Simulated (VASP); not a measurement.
# Sc2GeSe (P4/mmm) in VASP: notebook, part 2 of 2

VASP 6.6.1.

## Step 4: Relaxation of cell and atoms, PBE

Contents of INCAR:

```
SYSTEM = Sc2GeSe
PREC     = Accurate       ! precision mode
ENCUT    = 600            ! plane-wave cutoff, eV
EDIFF    = 1E-7           ! SCF threshold, eV
ISMEAR   = 0              ! smearing method
SIGMA    = 0.1            ! smearing width, eV
LREAL    = .FALSE.        ! projectors in reciprocal space
LASPH    = .TRUE.         ! aspherical terms in the spheres
NELM     = 60             ! most SCF steps
ALGO     = Normal         ! electronic algorithm
ISIF     = 3              ! what is computed and relaxed
LWAVE    = .FALSE.        ! write WAVECAR
LCHARG   = .FALSE.        ! write CHGCAR
GGA      = PE             ! functional
IBRION   = 2              ! ionic algorithm
NSW      = 90             ! ionic steps
EDIFFG   = -0.04          ! ionic threshold
```

Contents of KPOINTS:

```
regular mesh
0
G
  4 4 4
  0 0 0
```

Contents of POSCAR:

```
Sc2GeSe
1.0
    3.8920991558      0.0000000000      0.0000000000
    0.0000000000      3.8920991558      0.0000000000
    0.0000000000      0.0000000000      5.4806133046
Sc Ge Se
2 1 1
Direct
    0.5000000000      0.5000000000      0.0000000000
    0.0000000000      0.0000000000      0.5000000000
    0.5000000000      0.5000000000      0.5000000000
    0.0000000000      0.0000000000      0.0000000000
```

Potentials or basis: VASP PAW PBE potentials, release 64 (Sc_sv, Ge_d, Se).

Started as:

```sh
$ cat potpaw_PBE.64/Sc_sv/POTCAR potpaw_PBE.64/Ge_d/POTCAR potpaw_PBE.64/Se/POTCAR > POTCAR
$ mpirun -np 1 vasp_std > vasp.out
```

OUTCAR:

```text
SYSTEM = Sc2GeSe
   PREC = Accurate
   ENCUT = 600
   EDIFF = 1E-7
   ISMEAR = 0
   LREAL = .FALSE.
   LASPH = .TRUE.
   NELM = 60
   ISIF = 3
   GGA = PE
   IBRION = 2
   NSW = 90
   EDIFFG = -0.04

 ion  position               nearest neighbor table
   1  0.500  0.500  0.000-   3 2.74   3 2.74   4 2.75   4 2.75   4 2.75   4 2.75
   2  0.000  0.000  0.500-   4 2.74   4 2.74   3 2.75   3 2.75   3 2.75   3 2.75
   3  0.500  0.500  0.500-   1 2.74   1 2.74   2 2.75   2 2.75   2 2.75   2 2.75
   4  0.000  0.000  0.000-   2 2.74   2 2.74   1 2.75   1 2.75   1 2.75   1 2.75
[... 748 lines left out ...]
  -------------------------------------------------------------------------------------
  Total       -0.0396887     -0.0396887     -0.0536514      0.0000000     -0.0000000      0.0000000
  in kB       -0.7636286     -0.7636286     -1.0322780      0.0000000     -0.0000000      0.0000000
  external PRESSURE =      -0.8531784 kB  Pullay stress =       0.0000000 kB

 VOLUME and BASIS-vectors are now :
 -----------------------------------------------------------------------------
  energy-cutoff  :      600.00
  volume of cell :       83.27
      direct lattice vectors                 reciprocal lattice vectors
     3.893689721  0.000000000 -0.000000000     0.256825806  0.000000000 -0.000000000
     0.000000000  3.893689721  0.000000000     0.000000000  0.256825806  0.000000000
     0.000000000 -0.000000000  5.492532053     0.000000000 -0.000000000  0.182065392

 POSITION                                       TOTAL-FORCE (eV/Angst)
 -----------------------------------------------------------------------------------
      1.94684      1.94684     -0.00000        -0.000000      0.000000      0.000000
      0.00000     -0.00000      2.74627         0.000000     -0.000000      0.000000
      1.94684      1.94684      2.74627        -0.000000      0.000000      0.000000
      0.00000      0.00000      0.00000         0.000000     -0.000000      0.000000
 -----------------------------------------------------------------------------------
    total drift:                                0.000000     -0.000000     -0.000000

  FREE ENERGIE OF THE ION-ELECTRON SYSTEM (eV)
  ---------------------------------------------------
  free  energy   TOTEN  =       -25.5134645949 eV

  energy  without entropy=      -25.5121710990  energy(sigma->0) =      -25.51281785

 reached required accuracy - stopping structural energy minimisation
```

OSZICAR:

```text
N       E                     dE             d eps       ncg     rms          rms(c)
DAV:   1     0.691044292231E+03    0.69104E+03   -0.21748E+04   914   0.322E+03
[... 17 lines left out ...]
DAV:   1    -0.255175780406E+02   -0.42504E-02   -0.11867E-01  1241   0.508E+00    0.420E-01
DAV:   2    -0.255143154559E+02    0.32626E-02   -0.10308E-02  1289   0.131E+00    0.164E-01
DAV:   3    -0.255135980296E+02    0.71743E-03   -0.11069E-03  1332   0.385E-01    0.661E-02
DAV:   4    -0.255134783526E+02    0.11968E-03   -0.24988E-04  1429   0.129E-01    0.278E-02
DAV:   5    -0.255134688764E+02    0.94763E-05   -0.31598E-05  1343   0.555E-02    0.175E-02
DAV:   6    -0.255134645389E+02    0.43374E-05   -0.82544E-06  1430   0.300E-02    0.333E-03
DAV:   7    -0.255134646575E+02   -0.11857E-06   -0.73431E-07  1104   0.907E-03    0.216E-03
DAV:   8    -0.255134645949E+02    0.62599E-07   -0.88085E-08   766   0.257E-03
   2 F= -.25513465E+02 E0= -.25512818E+02  d E =-.136892E-03
```

Run time: 48 s. Hardware: 1 thread of Intel Xeon 6975P-C (Granite Rapids), shared host; peak memory 0.24 GiB.

What came out:

```
Free energy                           : -25.5135 eV
Relaxed volume                        : 20.82 Å³/atom
Relaxed cell                          : a = 3.894 Å, b = 3.894 Å, c = 5.493 Å, α = 90.00°, β = 90.00°, γ = 90.00°
Space group after relaxing (to 0.1 Å) : P4/mmm (No. 123)
Energy gained by relaxing             : 0.0 meV/atom
Ionic steps                           : 2
Pressure after relaxing               : -0.1 GPa
Band gap on the k mesh                : zero (bands 21 and 22 overlap by 1.48 eV)
```

Step by step:
```
step  energy change (eV)  largest force (eV/Å)  pressure (GPa)  volume (Å³)
   1              0.0000                0.0000            0.16        83.02
   2             -0.0001                0.0000           -0.09        83.27
```

Final structure:
```
CELL_PARAMETERS angstrom
3.89369 0.00000 0.00000
0.00000 3.89369 0.00000
0.00000 0.00000 5.49253
ATOMIC_POSITIONS crystal
Sc 0.50000 0.50000 0.00000
Sc 0.00000 0.00000 0.50000
Ge 0.50000 0.50000 0.50000
Se 0.00000 0.00000 0.00000
```

Caveat: the k points lie up to 0.40 Å⁻¹ apart in the final cell, too coarse for converged energies and pressures of a metal.

## Step 5: Single point, PBE

Contents of INCAR:

```
  PREC = Accurate
  ENCUT = 520
  EDIFF = 1E-7
  ISMEAR = 0
  SIGMA = 0.1
  LREAL = False
  LASPH = True
  NELM = 60
  ALGO = Normal
  ISIF = 2
  LWAVE = False
  LCHARG = True
  GGA = PE
  LELF = True
  LVHAR = True
  NBANDS = 29
```

Contents of KPOINTS:

```
regular mesh
0
Gamma
  12 12 8
```

Contents of POSCAR:

```
Sc2GeSe
1.0
    3.8941173005      0.0000000000      0.0000000000
    0.0000000000      3.8941173005      0.0000000000
    0.0000000000      0.0000000000      5.4818296557
Sc Ge Se
2 1 1
Direct
    0.5000000000      0.5000000000      0.0000000000
    0.0000000000      0.0000000000      0.5000000000
    0.5000000000      0.5000000000      0.5000000000
    0.0000000000      0.0000000000      0.0000000000
```

Potentials or basis: VASP PAW PBE potentials, release 64 (Sc_sv, Ge_d, Se).

Started as:

```sh
$ cat potpaw_PBE.64/Sc_sv/POTCAR potpaw_PBE.64/Ge_d/POTCAR potpaw_PBE.64/Se/POTCAR > POTCAR
$ mpirun -np 1 vasp_std > vasp.out
```

OUTCAR:

```text
PREC = Accurate
   ENCUT = 520
   EDIFF = 1E-7
   ISMEAR = 0
   LREAL = False
   LASPH = True
   NELM = 60
   ISIF = 2
   GGA = PE

 ion  position               nearest neighbor table
   1  0.500  0.500  0.000-   3 2.74   3 2.74   4 2.75   4 2.75   4 2.75   4 2.75
   2  0.000  0.000  0.500-   4 2.74   4 2.74   3 2.75   3 2.75   3 2.75   3 2.75
   3  0.500  0.500  0.500-   1 2.74   1 2.74   2 2.75   2 2.75   2 2.75   2 2.75
   4  0.000  0.000  0.000-   2 2.74   2 2.74   1 2.75   1 2.75   1 2.75   1 2.75

  LATTYP: Found a simple tetragonal cell.
 ALAT       =     3.8941173005
 C/A-ratio  =     1.4077207317

  Lattice vectors:

 A1 = (   3.8941173005,   0.0000000000,   0.0000000000)
 A2 = (   0.0000000000,   3.8941173005,   0.0000000000)
 A3 = (   0.0000000000,   0.0000000000,   5.4818296557)

Analysis of symmetry for initial positions (statically):
=====================================================================
 Subroutine PRICEL returns:
 Original cell was already a primitive cell.

 Routine SETGRP: Setting up the symmetry group for a
 simple tetragonal supercell.

 Subroutine GETGRP returns: Found 16 space group operations
 (whereof 16 operations were pure point group operations)
 out of a pool of 16 trial point group operations.

The static configuration has the point symmetry D_4h.

Analysis of symmetry for dynamics (positions and initial velocities):
=====================================================================
 Subroutine PRICEL returns:
 Original cell was already a primitive cell.

 Routine SETGRP: Setting up the symmetry group for a
 simple tetragonal supercell.

 Subroutine GETGRP returns: Found 16 space group operations
 (whereof 16 operations were pure point group operations)
 out of a pool of 16 trial point group operations.

The dynamic configuration has the point symmetry D_4h.

 Subroutine INISYM returns: Found 16 space group operations
 (whereof 16 operations are pure point group operations),
 and found     1 'primitive' translations

----------------------------------------------------------------------------------------

                                     Primitive cell

  volume of cell :      83.1273

  direct lattice vectors                    reciprocal lattice vectors
     3.894117301  0.000000000  0.000000000     0.256797606  0.000000000  0.000000000
     0.000000000  3.894117301  0.000000000     0.000000000  0.256797606  0.000000000
     0.000000000  0.000000000  5.481829656     0.000000000  0.000000000  0.182420845

  length of vectors
     3.894117301  3.894117301  5.481829656     0.256797606  0.256797606  0.182420845

  position of ions in fractional coordinates (direct lattice)
     0.500000000  0.500000000  0.000000000
     0.000000000  0.000000000  0.500000000
     0.500000000  0.500000000  0.500000000
     0.000000000  0.000000000  0.000000000

  ion indices of the primitive-cell ions
   primitive index   ion index
                 1           1
                 2           2
                 3           3
                 4           4

----------------------------------------------------------------------------------------

 KPOINTS: regular mesh

Automatic generation of k-mesh.
 Grid dimensions read from file:
 generate k-points for:   12   12    8

 Generating k-lattice:

  Cartesian coordinates                     Fractional coordinates (reciprocal lattice)
     0.021399800  0.000000000  0.000000000     0.083333333  0.000000000  0.000000000
     0.000000000  0.021399800  0.000000000     0.000000000  0.083333333  0.000000000
     0.000000000  0.000000000  0.022802606     0.000000000  0.000000000  0.125000000

  Length of vectors
     0.021399800  0.021399800  0.022802606

  Shift w.r.t. Gamma in fractional coordinates (k-lattice)
     0.000000000  0.000000000  0.000000000

 Subroutine IBZKPT returns following result:
 ===========================================

 Found    140 irreducible k-points:

 Following reciprocal coordinates:
            Coordinates               Weight
  0.000000  0.000000  0.000000      1.000000
  0.083333  0.000000  0.000000      4.000000
  0.166667  0.000000  0.000000      4.000000
  0.250000  0.000000  0.000000      4.000000
  0.333333  0.000000  0.000000      4.000000
  0.416667  0.000000  0.000000      4.000000
[... 16 lines left out ...]
  0.333333  0.333333  0.000000      4.000000
  0.416667  0.333333  0.000000      8.000000
 [... further k-points ...]
   k-points           NKPTS =    140   k-points in BZ     NKDIM =    140   number of bands    NBANDS=     29
   number of dos      NEDOS =    301   number of ions     NIONS =      4
   total plane-waves  NPLWV =  37800
   dimension x,y,z NGX =    30 NGY =   30 NGZ =   42
   dimension x,y,z NGXF=    60 NGYF=   60 NGZF=   84
   ions per type =               2   1   1
   NGX,Y,Z   is equivalent  to a cutoff of  12.81, 12.81, 12.74 a.u.
   NGXF,Y,Z  is equivalent  to a cutoff of  25.61, 25.61, 25.47 a.u.
 SYSTEM =  unknown system
   PREC   = accura    normal or accurate (medium, high low for compatibility)
   ISTART =      0    job   : 0-new  1-cont  2-samecut
   ICHARG =      2    charge: 1-file 2-atom 10-const
   ISPIN  =      1    spin polarized calculation?
   LNONCOLLINEAR =      F non collinear calculations
   LSORBIT =      F    spin-orbit coupling
   LASPH  =      T    aspherical Exc in radial PAW
   ENCUT  =  520.0 eV  38.22 Ry    6.18 a.u.   7.24  7.24 10.19*2*pi/ulx,y,z
   NELM   =     60;   NELMIN=  2; NELMDL= -5     # of ELM steps
   EDIFF  = 0.1E-06   stopping-criterion for ELM
   LREAL  =      F    real-space projection
   EDIFFG = 0.1E-05   stopping-criterion for IOM
   NSW    =      0    number of steps for IOM
   IBRION =     -1    ionic relax: 0-MD 1-quasi-New 2-CG
   NFREE  =      0    steps in history (QN), initial steepest desc. (CG)
   ISIF   =      2    stress and relaxation
   ISYM   =      2    0-nonsym 1-usesym 2-fastsym
   POTIM  = 0.5000    time-step for ionic-motion
   TEBEG  =    0.0;   TEEND  =   0.0 temperature during run
   PSTRESS=    0.0 pullay stress
   NELECT =      42.0000    total number of electrons
   NUPDOWN=      -1.0000    fix difference up-down
   EMIN   =  10.00;   EMAX   =-10.00  energy-range for DOS
   EFERMI =   0.00;   METHOD = LEGACY
   ISMEAR =     0;   SIGMA  =   0.10  broadening in eV -4-tet -1-fermi 0-gaus
   EFERMI_NEDOS =   21; number of points for ismear=-14 and -15
   IALGO  =     38    algorithm
   IMIX   =      4    mixing-type and parameters
     AMIX     =   0.40;   BMIX     =  1.00
     AMIX_MAG =   1.60;   BMIX_MAG =  1.00
  volume/ion in A,a.u.               =      20.78       140.24
  Fermi-wavevector in a.u.,A,eV,Ry     =   1.303897  2.464009 23.131921  1.700148
  Thomas-Fermi vector in A             =   2.434869
   LORBIT       =      0    0 simple, 1 ext, 2 COOP (PROOUT), +10 PAW based schemes
   GGA     = PE    functional components
   LHFCALC =     F    Hartree Fock is set to
   AEXX    =    0.0000 exact exchange contribution
   IVDW    =     0    specifies the selected vdW correction
   LEPSILON=     F    determine dielectric tensor
   LRPA    =     F    only Hartree local field effects (RPA)
 non-spin polarized calculation
 Gauss-broadening in eV      SIGMA  =   0.10
  energy-cutoff  :      520.00
  volume of cell :       83.13
 maximum number of plane-waves:      2263
 NGX is ok and might be reduce to    30

 number of electron      42.0000013 magnetization

 Free energy of the ion-electron system (eV)
  ---------------------------------------------------
  ext. energy  EPLUGINS =         0.00000000
  ---------------------------------------------------
  free energy    TOTEN  =       -25.46707193 eV

  energy without entropy =      -25.46189372  energy(sigma->0) =      -25.46448283

 E-fermi :   5.2293     XC(G=0): -10.4630

 val. band max:        5.1942101124   @ k =   0.5000   0.5000   0.1250
 cond. band min:       5.2326339036   @ k =   0.1667   0.0000   0.2500
 fundamental gap:      0.0384237912
 Fermi energy:         5.2293081709

 k-point     1 :       0.0000    0.0000    0.0000
  band No.  band energies     occupation
      1     -44.9044      2.00000
      2     -44.2095      2.00000
      3     -23.6113      2.00000
      4     -23.6113      2.00000
      5     -23.3831      2.00000
      6     -23.0055      2.00000
[... 757 lines left out ...]
     28       8.0190      0.00000
     29       8.1229      0.00000

 [... further k-points ...]

------------------------ aborting loop because EDIFF is reached ----------------------------------------

  FORCE on cell =-STRESS in cart. coord.  units (eV):
  Direction    XX          YY          ZZ          XY          YZ          ZX
  --------------------------------------------------------------------------------------
  -------------------------------------------------------------------------------------
  Total        0.0846979      0.0846979      0.0844974      0.0000000     -0.0000000     -0.0000000
  in kB        1.6324497      1.6324497      1.6285856      0.0000000     -0.0000000     -0.0000000
  external PRESSURE =       1.6311617 kB  Pullay stress =       0.0000000 kB

 VOLUME and BASIS-vectors are now :
 -----------------------------------------------------------------------------
  energy-cutoff  :      520.00
  volume of cell :       83.13
      direct lattice vectors                 reciprocal lattice vectors
     3.894117301  0.000000000  0.000000000     0.256797606  0.000000000  0.000000000
     0.000000000  3.894117301  0.000000000     0.000000000  0.256797606  0.000000000
     0.000000000  0.000000000  5.481829656     0.000000000  0.000000000  0.182420845

 POSITION                                       TOTAL-FORCE (eV/Angst)
 -----------------------------------------------------------------------------------
      1.94706      1.94706      0.00000         0.000000      0.000000      0.000000
      0.00000      0.00000      2.74091         0.000000      0.000000      0.000000
      1.94706      1.94706      2.74091         0.000000      0.000000      0.000000
      0.00000      0.00000      0.00000         0.000000      0.000000      0.000000
 -----------------------------------------------------------------------------------
    total drift:                                0.000000      0.000000      0.000000

  FREE ENERGIE OF THE ION-ELECTRON SYSTEM (eV)
  ---------------------------------------------------
  free  energy   TOTEN  =       -25.4670719303 eV

  energy  without entropy=      -25.4618937223  energy(sigma->0) =      -25.46448283
```

stdout:

```text
POSCAR found type information on POSCAR ScGeSe
 POSCAR found :  3 types and       4 ions
 scaLAPACK will be used
 LDA part: xc-table for (Slater+PW92), standard interpolation
 POSCAR, INCAR and KPOINTS ok, starting setup
 FFT: planning ... GRIDC
 FFT: planning ... GRID_SOFT
 FFT: planning ... GRID
 WAVECAR not read
 entering main loop
```

Run time: 3 min. Hardware: 1 thread of Intel Xeon 6975P-C (Granite Rapids), shared host; peak memory 0.44 GiB.

What came out:

```
Free energy            : -25.4671 eV
Pressure               : 0.2 GPa
Band gap on the k mesh : zero (bands 21 and 22 overlap by 1.47 eV)
```

## Step 6: Single point, PBE

This run uses another cell than the first one, of 19.74 Å³/atom.

Contents of INCAR:

```
SYSTEM = Sc2GeSe
ALGO = Normal ; EDIFF = 1E-7
ENCUT = 520 ; GGA = PE
ISIF = 2 ; ISMEAR = 0
LASPH = .TRUE. ; LCHARG = .FALSE.
LREAL = .FALSE. ; LWAVE = .FALSE.
NBANDS = 29 ; NELM = 60
PREC = Accurate ; SIGMA = 0.1
```

Contents of KPOINTS:

```
k-points
0
G
  10 10 14
  0 0 0
```

Contents of POSCAR:

```
Sc2GeSe
1.0
    4.9373418786      0.0000000000      0.0000000000
    0.0000000000      4.9373418786      0.0000000000
    0.0000000000      0.0000000000      3.2396491248
Sc Ge Se
2 1 1
Direct
    0.5000000000      0.0000000000      0.0000000000
    0.0000000000      0.5000000000      0.0000000000
    0.5000000000      0.5000000000      0.5000000000
    0.0000000000      0.0000000000      0.5000000000
```

Potentials or basis: VASP PAW PBE potentials, release 64 (Sc_sv, Ge_d, Se).

Started as:

```sh
$ cat potpaw_PBE.64/Sc_sv/POTCAR potpaw_PBE.64/Ge_d/POTCAR potpaw_PBE.64/Se/POTCAR > POTCAR
$ mpirun -np 1 vasp_std > vasp.out
```

Wall time 2.5 min (1 thread of Intel Xeon 6975P-C (Granite Rapids), shared host); peak memory 0.48 GiB.

It converged, with:

- Free energy: -23.9881 eV
- Pressure: 0.2 GPa
- Band gap on the k mesh: zero (bands 21 and 22 overlap by 0.40 eV)

Levels at points of the mesh, in eV from the Fermi level:
```
           k point  band 19  band 20  band 21  band 22  band 23  band 24
(0.00, 0.00, 0.00)    -0.76    -0.66    -0.44     0.13     0.13     1.69
(0.50, 0.00, 0.00)    -2.21    -0.96     0.05     0.20     1.36     1.87
(0.50, 0.50, 0.00)    -1.24    -1.24    -0.02    -0.02     0.74     2.59
(0.00, 0.00, 0.50)    -3.94    -0.84    -0.84     0.20     2.35     2.94
(0.50, 0.00, 0.50)    -2.44    -2.02    -0.56     0.78     0.80     0.90
(0.50, 0.50, 0.50)    -2.90    -0.73    -0.73     0.96     1.19     1.24
```

## Step 7: The runs side by side

```tsv
task	cell	k mesh	cutoff (eV)	gap on the mesh (eV)	pressure (GPa)
single point	a = 3.892, b = 3.892, c = 5.481 Å, 4 atoms, atomic positions A	4 × 4 × 4	520	none	0.1
relaxation of cell and atoms	relaxed from a = 3.892, b = 3.892, c = 5.481 Å, 4 atoms, atomic positions A	4 × 4 × 4	600	none	-0.1
single point	a = 3.894, b = 3.894, c = 5.482 Å, 4 atoms, atomic positions A	12 × 12 × 8	520	none	0.2
single point	a = 4.937, b = 4.937, c = 3.240 Å, 4 atoms, atomic positions B	10 × 10 × 14	520	none	0.2
```

Alike in all rows: level PBE; potentials or basis VASP PAW PBE potentials, release 64 (Sc_sv, Ge_d, Se); no spin polarisation; smearing gaussian 0.1 eV.

Caveats: some runs use coarse meshes.

Absolute energies hang on the potentials; compare differences alone.

The gap in the log of VASP goes by the Fermi energy; the results here count the filled bands.